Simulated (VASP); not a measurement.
Input of a VASP 6.6.1 run:

The input INCAR:

```
  PREC = Accurate
  ENCUT = 520
  EDIFF = 1E-6
  ISMEAR = -1
  SIGMA = 0.05
  LREAL = False
  LASPH = True
  NELM = 150
  ALGO = Normal
  ISIF = 2
  LWAVE = False
  LCHARG = False
  ISPIN = 2
  MAGMOM = 2.786 -0.788 -0.788 0
  LORBIT = 11
  NUPDOWN = 1.21
  LMAXMIX = 4
  GGA = CA
  NBANDS = 34
```

Contents of KPOINTS:

```
Automatic mesh
0
Gamma
  10 10 10
```

File POSCAR:

```
Mn3Si
1.0
    0.0000000000      2.8610000000      2.8610000000
    2.8610000000      0.0000000000      2.8610000000
    2.8610000000      2.8610000000      0.0000000000
Mn Si
3 1
Direct
    0.5000000000      0.5000000000      0.5000000000
    0.2500000000      0.2500000000      0.2500000000
    0.7500000000      0.7500000000      0.7500000000
    0.0000000000      0.0000000000      0.0000000000
```

Potentials or basis: VASP PAW LDA potentials, release 64 (Mn_pv, Si).

Command:

```console
$ cat potpaw_LDA.64/Mn_pv/POTCAR potpaw_LDA.64/Si/POTCAR > POTCAR
$ mpirun -np 1 vasp_std > vasp.out
```

**Question.** What does it give for the pressure?

**Answer.** -24.3 GPa.

Caveat: the cell stands under tension; the total moment is fixed, so each spin has its own Fermi level and the state may be an excited one.

Time and hardware: the LDA single point behind this (4 atoms in its input) needed 78 s of wall time on one MPI rank of Intel Xeon 6975P-C (Granite Rapids). The host was shared with other jobs, which can slow a run.
